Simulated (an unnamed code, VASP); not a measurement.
**Two plane-wave programs on ZnSi2N2**

Contents of INCAR:

```
SYSTEM = ZnSi2N2
ALGO     = Normal         ! electronic algorithm
EDIFF    = 1E-6           ! SCF threshold, eV
ENCUT    = 520            ! plane-wave cutoff, eV
GGA      = PE             ! functional
ISIF     = 2              ! what is computed and relaxed
ISMEAR   = 0              ! smearing method
ISPIN    = 2              ! spin polarisation
LASPH    = .TRUE.         ! aspherical terms in the spheres
LCHARG   = .FALSE.        ! write CHGCAR
LORBIT   = 11             ! projections on sites
LREAL    = .FALSE.        ! projectors in reciprocal space
LWAVE    = .FALSE.        ! write WAVECAR
MAGMOM   = 0 0 0 0 0 0 1 1 1 1 ! initial moments
NBANDS   = 45             ! bands
NELM     = 150            ! most SCF steps
PREC     = Accurate       ! precision mode
SIGMA    = 0.1            ! smearing width, eV
```

Contents of KPOINTS:

```
k-points
0
G
  4 4 4
  0 0 0
```

The input POSCAR:

```
ZnSi2N2
1.0
    5.2765224006      0.0000000000      0.0000000000
    0.0000000000      5.2765224006      0.0000000000
    0.0000000000      0.0000000000      4.1498422079
Zn Si N
2 4 4
Direct
    0.0000000000      0.0000000000      0.7500000000
    0.0000000000      0.0000000000      0.2500000000
    0.2418581007      0.5000000000      0.0000000000
    0.7581418993      0.5000000000      0.0000000000
    0.5000000000      0.2418581007      0.5000000000
    0.5000000000      0.7581418993      0.5000000000
    0.5000000000      0.2603762111      0.0000000000
    0.5000000000      0.7396237889      0.0000000000
    0.7396237889      0.5000000000      0.5000000000
    0.2603762111      0.5000000000      0.5000000000
```

Input for the unnamed code:

```yaml
crystal:
  lattice:
    - [5.2765224006, 0.0, 0.0]
    - [0.0, 5.2765224006, 0.0]
    - [0.0, 0.0, 4.1498422079]
  atoms:
    - { symbol: Zn, position: [0.0, 0.0, 0.75] }
    - { symbol: Zn, position: [0.0, 0.0, 0.25] }
    - { symbol: Si, position: [0.2418581007, 0.5, 0.0] }
    - { symbol: Si, position: [0.7581418993, 0.5, 0.0] }
    - { symbol: Si, position: [0.5, 0.2418581007, 0.5] }
    - { symbol: Si, position: [0.5, 0.7581418993, 0.5] }
    - { symbol: "N", position: [0.5, 0.2603762111, 0.0], spin: 1.0 }
    - { symbol: "N", position: [0.5, 0.7396237889, 0.0], spin: 1.0 }
    - { symbol: "N", position: [0.7396237889, 0.5, 0.5], spin: 1.0 }
    - { symbol: "N", position: [0.2603762111, 0.5, 0.5], spin: 1.0 }
basis:
  ecutwfc: 420
kpoints:
  mp_grid: { grid: [4, 4, 4] }
hamiltonian:
  xc: pbe
scf:
  occupations: { method: gaussian, width: 0.1 }
  lower_state_search: "off"
output:
  forces: true
  stress: true
  eigenvalues: true
  populations: true
magnetization:
  spin_polarized: true
```

Change from the starting cell: species swapped into the EuB2C2 type (P4_2/mmc, No. 131).

Alike in both runs: task single point; functional PBE; k mesh 4 × 4 × 4; occupations gaussian, width 0.1 eV; collinear spin.

```csv
,VASP,unnamed code
version,VASP 6.6.1,unnamed code
potentials or method,"VASP PAW PBE potentials, release 64 (Zn, Si, N)","scalar-relativistic, plane waves, PAW"
plane-wave cutoff (eV),520,420
valence electrons in the cell,60,60
```

The unnamed code gave:

| Item | Value |
| --- | --- |
| gap on the k mesh at the Fermi level (eV) | none |
| pressure (GPa) | 0.0 |
| traceless stress, the component that is largest in VASP (GPa) | -0.01 |
| rms of the force components (eV/Å) | 0.008 |
| net moment per atom (μB) | 0.00 |

**Question.** What did VASP give for the same quantities?

**Answer.** gap on the k mesh at the Fermi level (eV): none; pressure (GPa): 0.2; traceless stress, the component that is largest in VASP (GPa): 0.26; rms of the force components (eV/Å): 0.010; net moment per atom (μB): 0.00.

Atom by atom the forces differ by 0.011 eV/Å (rms over components). A gap of «none» marks a metal or a gap that the smearing closes. With one functional, cell and mesh, what is left measures potentials, basis and numerics. The unnamed code's warnings: seeded moment not kept.

The k mesh is coarse, so the values compare programs but aren't converged.

Run times:

|  | unnamed code | VASP |
| --- | --- | --- |
| wall time | 25 s | not given |
| run on | 1 thread | 1 core |
| processor | Intel Xeon at 2.7 GHz | Intel Xeon Platinum 8259CL (Skylake/Cascade Lake) |
| launch command | `dft run input.yaml --threads 1 --pin off --max-ram 2560MiB --backend cpu --events-out ev --progress --plain --runs-dir out` | `mpirun -np 1 vasp_std > vasp.out` |

Each run was timed once on a host shared with other jobs, which can slow it. A time includes anything else that the run computed. The unnamed code was a development build.
